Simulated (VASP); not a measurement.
# VHg (Fm-3m) in VASP: relaxation of cell and atoms with PBE

Aim: the relaxation of cell and atoms of VHg with PBE.

Everything below comes from runs of VASP 6.6.1. Logs are shortened: lines on timing, memory, paths and dates and some standing lists are left out, and cuts for length are marked.

### Step 1. The cell of the first run

It takes space group Fm-3m (No. 225, cubic). The conventional cell has a = 5.363 Å, b = 5.363 Å, c = 5.363 Å, α = 90.00°, β = 90.00°, γ = 90.00°. V (site symmetry m-3m) has 6 Hg at 2.68 Å within 3.5 Å. Hg (site symmetry m-3m) has 6 V at 2.68 Å within 3.5 Å.

### Step 2. Relaxation of cell and atoms, PBE, collinear spin, ferromagnetic start

File INCAR:

```
SYSTEM = VHg
ALGO = Normal
EDIFF = 1E-7
EDIFFG = -0.04
ENCUT = 500
GGA = PE
GGA_COMPAT = .FALSE.
IBRION = 2
ISIF = 3
ISMEAR = 0
ISPIN = 2
LASPH = .TRUE.
LCHARG = .FALSE.
LMAXMIX = 4
LORBIT = 11
LREAL = .FALSE.
LWAVE = .FALSE.
MAGMOM = 2.6 0
NELM = 200
NELMIN = 4
NSW = 90
PREC = Accurate
SIGMA = 0.1
```

File KPOINTS:

```
k-points
0
G
  6 6 6
  0 0 0
```

File POSCAR:

```
VHg
1.0
    0.0000000000      2.6814711090      2.6814711090
    2.6814711090      0.0000000000      2.6814711090
    2.6814711090      2.6814711090      0.0000000000
V Hg
1 1
Direct
    0.0000000000      0.0000000000      0.0000000000
    0.5000000000      0.5000000000      0.5000000000
```

Potentials or basis: VASP PAW PBE potentials, release 64 (V_sv, Hg).

Started as:

```console
$ cat potpaw_PBE.64/V_sv/POTCAR potpaw_PBE.64/Hg/POTCAR > POTCAR
$ mpirun -np 1 vasp_std > vasp.out
```

OUTCAR:

```text
SYSTEM = VHg
   EDIFF = 1E-7
   EDIFFG = -0.04
   ENCUT = 500
   GGA = PE
   IBRION = 2
   ISIF = 3
   ISMEAR = 0
   ISPIN = 2
   LASPH = .TRUE.
   LORBIT = 11
   LREAL = .FALSE.
   NELM = 200
   NELMIN = 4
   NSW = 90
   PREC = Accurate

 ion  position               nearest neighbor table
   1  0.000  0.000  0.000-   2 2.68   2 2.68   2 2.68   2 2.68   2 2.68   2 2.68
   2  0.500  0.500  0.500-   1 2.68   1 2.68   1 2.68   1 2.68   1 2.68   1 2.68

  LATTYP: Found a face centered cubic cell.
 ALAT       =     5.3629422180

  Lattice vectors:

 A1 = (   0.0000000000,   2.6814711090,   2.6814711090)
 A2 = (   2.6814711090,   0.0000000000,   2.6814711090)
 A3 = (   2.6814711090,   2.6814711090,   0.0000000000)

Analysis of symmetry for initial positions (statically):
=====================================================================
 Subroutine PRICEL returns:
 Original cell was already a primitive cell.

 Routine SETGRP: Setting up the symmetry group for a
 face centered cubic supercell.

 Subroutine GETGRP returns: Found 48 space group operations
 (whereof 48 operations were pure point group operations)
 out of a pool of 48 trial point group operations.

The static configuration has the point symmetry O_h .

Analysis of symmetry for dynamics (positions and initial velocities):
=====================================================================
 Subroutine PRICEL returns:
 Original cell was already a primitive cell.

 Routine SETGRP: Setting up the symmetry group for a
 face centered cubic supercell.

 Subroutine GETGRP returns: Found 48 space group operations
 (whereof 48 operations were pure point group operations)
 out of a pool of 48 trial point group operations.

The dynamic configuration has the point symmetry O_h .

Analysis of structural, dynamic, and magnetic symmetry:
=====================================================================
 Subroutine PRICEL returns:
 Original cell was already a primitive cell.

 Routine SETGRP: Setting up the symmetry group for a
 face centered cubic supercell.

 Subroutine GETGRP returns: Found 48 space group operations
 (whereof 48 operations were pure point group operations)
 out of a pool of 48 trial point group operations.

The overall configuration has the point symmetry O_h .

 Subroutine INISYM returns: Found 48 space group operations
 (whereof 48 operations are pure point group operations),
 and found     1 'primitive' translations

----------------------------------------------------------------------------------------

                                     Primitive cell

  volume of cell :      38.5611

  direct lattice vectors                    reciprocal lattice vectors
     0.000000000  2.681471109  2.681471109    -0.186464810  0.186464810  0.186464810
     2.681471109  0.000000000  2.681471109     0.186464810 -0.186464810  0.186464810
     2.681471109  2.681471109  0.000000000     0.186464810  0.186464810 -0.186464810

  length of vectors
     3.792172809  3.792172809  3.792172809     0.322966524  0.322966524  0.322966524

  position of ions in fractional coordinates (direct lattice)
     0.000000000  0.000000000  0.000000000
     0.500000000  0.500000000  0.500000000

  ion indices of the primitive-cell ions
   primitive index   ion index
                 1           1
                 2           2

----------------------------------------------------------------------------------------

 KPOINTS: k-points

Automatic generation of k-mesh.
 Grid dimensions read from file:
 generate k-points for:    6    6    6

 Generating k-lattice:

  Cartesian coordinates                     Fractional coordinates (reciprocal lattice)
    -0.031077468  0.031077468  0.031077468     0.166666667  0.000000000  0.000000000
     0.031077468 -0.031077468  0.031077468     0.000000000  0.166666667  0.000000000
     0.031077468  0.031077468 -0.031077468     0.000000000  0.000000000  0.166666667

  Length of vectors
     0.053827754  0.053827754  0.053827754

  Shift w.r.t. Gamma in fractional coordinates (k-lattice)
     0.000000000  0.000000000  0.000000000

 Subroutine IBZKPT returns following result:
 ===========================================

 Found     16 irreducible k-points:

 Following reciprocal coordinates:
            Coordinates               Weight
  0.000000  0.000000  0.000000      1.000000
  0.166667  0.000000  0.000000      8.000000
  0.333333  0.000000  0.000000      8.000000
  0.500000  0.000000  0.000000      4.000000
  0.166667  0.166667  0.000000      6.000000
  0.333333  0.166667  0.000000     24.000000
[... 8 lines left out ...]
 -0.333333  0.333333  0.166667     24.000000
 -0.333333  0.500000  0.166667     12.000000
   k-points           NKPTS =     16   k-points in BZ     NKDIM =     16   number of bands    NBANDS=     17
   number of dos      NEDOS =    301   number of ions     NIONS =      2
   total plane-waves  NPLWV =  21952
   dimension x,y,z NGX =    28 NGY =   28 NGZ =   28
   dimension x,y,z NGXF=    56 NGYF=   56 NGZF=   56
   ions per type =               1   1
   NGX,Y,Z   is equivalent  to a cutoff of  12.27, 12.27, 12.27 a.u.
   NGXF,Y,Z  is equivalent  to a cutoff of  24.55, 24.55, 24.55 a.u.
 SYSTEM =  VHg
   PREC   = accura    normal or accurate (medium, high low for compatibility)
   ISTART =      0    job   : 0-new  1-cont  2-samecut
   ICHARG =      2    charge: 1-file 2-atom 10-const
   ISPIN  =      2    spin polarized calculation?
   LNONCOLLINEAR =      F non collinear calculations
   LSORBIT =      F    spin-orbit coupling
   LASPH  =      T    aspherical Exc in radial PAW
   ENCUT  =  500.0 eV  36.75 Ry    6.06 a.u.   6.91  6.91  6.91*2*pi/ulx,y,z
   NELM   =    200;   NELMIN=  4; NELMDL= -5     # of ELM steps
   EDIFF  = 0.1E-06   stopping-criterion for ELM
   LREAL  =      F    real-space projection
   EDIFFG = -.4E-01   stopping-criterion for IOM
   NSW    =     90    number of steps for IOM
   IBRION =      2    ionic relax: 0-MD 1-quasi-New 2-CG
   NFREE  =      1    steps in history (QN), initial steepest desc. (CG)
   ISIF   =      3    stress and relaxation
   ISYM   =      2    0-nonsym 1-usesym 2-fastsym
   POTIM  = 0.5000    time-step for ionic-motion
   TEBEG  =    0.0;   TEEND  =   0.0 temperature during run
   PSTRESS=    0.0 pullay stress
   NELECT =      25.0000    total number of electrons
   NUPDOWN=      -1.0000    fix difference up-down
   EMIN   =  10.00;   EMAX   =-10.00  energy-range for DOS
   EFERMI =   0.00;   METHOD = LEGACY
   ISMEAR =     0;   SIGMA  =   0.10  broadening in eV -4-tet -1-fermi 0-gaus
   EFERMI_NEDOS =   21; number of points for ismear=-14 and -15
   IALGO  =     38    algorithm
   IMIX   =      4    mixing-type and parameters
     AMIX     =   0.40;   BMIX     =  1.00
     AMIX_MAG =   1.60;   BMIX_MAG =  1.00
  volume/ion in A,a.u.               =      19.28       130.11
  Fermi-wavevector in a.u.,A,eV,Ry     =   1.416897  2.677548 27.315029  2.007598
  Thomas-Fermi vector in A             =   2.538184
   LORBIT       =     11    0 simple, 1 ext, 2 COOP (PROOUT), +10 PAW based schemes
   GGA     = PE    functional components
   LHFCALC =     F    Hartree Fock is set to
   AEXX    =    0.0000 exact exchange contribution
   IVDW    =     0    specifies the selected vdW correction
   LEPSILON=     F    determine dielectric tensor
   LRPA    =     F    only Hartree local field effects (RPA)
 conjugate gradient relaxation of ions
 spin polarized calculation
 Gauss-broadening in eV      SIGMA  =   0.10
  energy-cutoff  :      500.00
  volume of cell :       38.56
 maximum number of plane-waves:      1002
   NGX = 13   NGY = 13   NGZ = 13

--------------------------------------- Ionic step        1  -------------------------------------------

 number of electron      25.0000000 magnetization       2.9101391

 Free energy of the ion-electron system (eV)
  ---------------------------------------------------
  ext. energy  EPLUGINS =         0.00000000
  ---------------------------------------------------
  free energy    TOTEN  =        -7.26561392 eV

  energy without entropy =       -7.25171330  energy(sigma->0) =       -7.25866361

 E-fermi :   5.5991     XC(G=0): -11.3874

 val. band max:        5.5459578029   @ k =   0.5000   0.1667   0.0000
 cond. band min:       5.6252020619   @ k =  -0.3333   0.1667   0.0000
 fundamental gap:      0.0792442590
 Fermi energy:         5.5990706041

 spin component 1

 k-point     1 :       0.0000    0.0000    0.0000
  band No.  band energies     occupation
      1     -59.3816      1.00000
      2     -33.2679      1.00000
      3     -33.2679      1.00000
      4     -33.2679      1.00000
      5      -3.5234      1.00000
      6      -2.6325      1.00000
[... 9 lines left out ...]
     16      12.8709      0.00000
     17      12.8709      0.00000
[... 679 lines left out ...]
 POSITION                                       TOTAL-FORCE (eV/Angst)
 -----------------------------------------------------------------------------------
      2.85475      2.85475      5.70951         0.000000      0.000000      0.000000
      2.85475      2.85475      2.85475        -0.000000     -0.000000     -0.000000
 -----------------------------------------------------------------------------------
    total drift:                                0.000000      0.000000      0.000000

  FREE ENERGIE OF THE ION-ELECTRON SYSTEM (eV)
  ---------------------------------------------------
  free  energy   TOTEN  =        -7.3803765708 eV

  energy  without entropy=       -7.3564127561  energy(sigma->0) =       -7.36839466

--------------------------------------- Ionic step        3  -------------------------------------------

 number of electron      25.0000015 magnetization       3.0820173

 Free energy of the ion-electron system (eV)
  ---------------------------------------------------
  ext. energy  EPLUGINS =         0.00000000
  ---------------------------------------------------
  free energy    TOTEN  =        -7.41288317 eV

  energy without entropy =       -7.38989842  energy(sigma->0) =       -7.40139079

 E-fermi :   4.4843     XC(G=0): -10.7596

 val. band max:        4.4796167755   @ k =  -0.3333   0.1667   0.0000
 cond. band min:       4.4890355742   @ k =  -0.3333   0.5000   0.1667
 fundamental gap:      0.0094187987
 Fermi energy:         4.4843325802

 spin component 1

 k-point     1 :       0.0000    0.0000    0.0000
  band No.  band energies     occupation
      1     -60.4949      1.00000
      2     -34.3751      1.00000
      3     -34.3751      1.00000
      4     -34.3751      1.00000
      5      -3.8835      1.00000
      6      -3.2494      1.00000
[... 9 lines left out ...]
     16      11.0145      0.00000
     17      11.0145      0.00000
[... 643 lines left out ...]
 POSITION                                       TOTAL-FORCE (eV/Angst)
 -----------------------------------------------------------------------------------
      0.00000      0.00000      0.00000         0.000000     -0.000000      0.000000
      2.79132      2.79132      2.79132        -0.000000      0.000000     -0.000000
 -----------------------------------------------------------------------------------
    total drift:                                0.000000      0.000000      0.000000

  FREE ENERGIE OF THE ION-ELECTRON SYSTEM (eV)
  ---------------------------------------------------
  free  energy   TOTEN  =        -7.4128831662 eV

  energy  without entropy=       -7.3898984230  energy(sigma->0) =       -7.40139079

 reached required accuracy - stopping structural energy minimisation

 total charge

# of ion       s       p       d       tot
------------------------------------------
    1        2.195   6.083   3.046  11.323
    2        0.938   0.441   9.243  10.622
--------------------------------------------------
tot          3.133   6.524  12.289  21.946

 magnetization (x)

# of ion       s       p       d       tot
------------------------------------------
    1        0.016   0.020   2.537   2.573
    2       -0.039   0.078   0.041   0.080
--------------------------------------------------
tot         -0.023   0.098   2.578   2.653
```

Wall time 85 s (1 thread of Intel Xeon 8481C, shared host); peak memory 0.19 GiB.

Results:

```
Free energy                                           : -7.4129 eV
Relaxed volume                                        : 21.75 Å³/atom
Relaxed cell                                          : a = 3.948 Å, b = 3.948 Å, c = 3.948 Å, α = 60.00°, β = 60.00°, γ = 60.00°
Space group after relaxing (to 0.1 Å)                 : Fm-3m (No. 225)
Energy gained by relaxing                             : 73.6 meV/atom
Ionic steps                                           : 3
Pressure after relaxing                               : 0.1 GPa
Net moment                                            : 3.08 μB per cell
Site moments                                          : V +2.57; Hg +0.08 μB
Valence electrons inside the program's atomic spheres : V 11.32; Hg 10.62
```

The path:
```
step  energy change (eV)  largest force (eV/Å)  pressure (GPa)  volume (Å³)
   1              0.0000                0.0000           11.13        38.56
   2             -0.1148                0.0000           -3.33        46.53
   3             -0.1473                0.0000            0.05        43.50
```

Final structure:
```
CELL_PARAMETERS angstrom
0.00000 2.79132 2.79132
2.79132 0.00000 2.79132
2.79132 2.79132 0.00000
ATOMIC_POSITIONS crystal
V 0.00000 0.00000 0.00000
Hg 0.50000 0.50000 0.50000
```

Caveat: spin-orbit coupling is left out, which moves the levels of the heavy elements.
